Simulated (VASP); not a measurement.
C:

```
CELL_PARAMETERS angstrom
-1.18407 1.18407 1.18407
1.18407 -1.18407 1.18407
1.18407 1.18407 -1.18407
ATOMIC_POSITIONS crystal
C 0.00000 0.00000 0.00000
```

Base run:

* Program: VASP 6.6.1
* Functional: PBE
* Potentials or basis: VASP PAW PBE potentials, release 64 (C)
* Cutoff: 600 eV
* k mesh: 16 × 16 × 16
* Occupations: tetrahedron
* Spin: no spin polarisation

Its results: band gap on the k mesh zero (band 2 reaches 17.71 eV, above the bottom of band 3 at 3.67 eV); pressure 2.0 GPa.

Task: The run is repeated on the same cell with these changes: occupations from tetrahedron to fermi-dirac, width 0.01 eV. What comes out?

Result: Band gap on the k mesh zero (band 2 reaches 17.71 eV, above the bottom of band 3 at 3.66 eV); pressure -0.3 GPa.

Caveats: tetrahedron occupations give inexact forces and stress in metals (some runs).

Time and hardware: of two timed runs behind this (PBE single point), the shorter took 4.9 s of wall time and the longer 6.8 s, on one MPI rank of AMD EPYC 7R43 (Zen 3). Launch command: `mpirun -np 1 vasp_std > vasp.out`. The hosts were shared with other jobs.
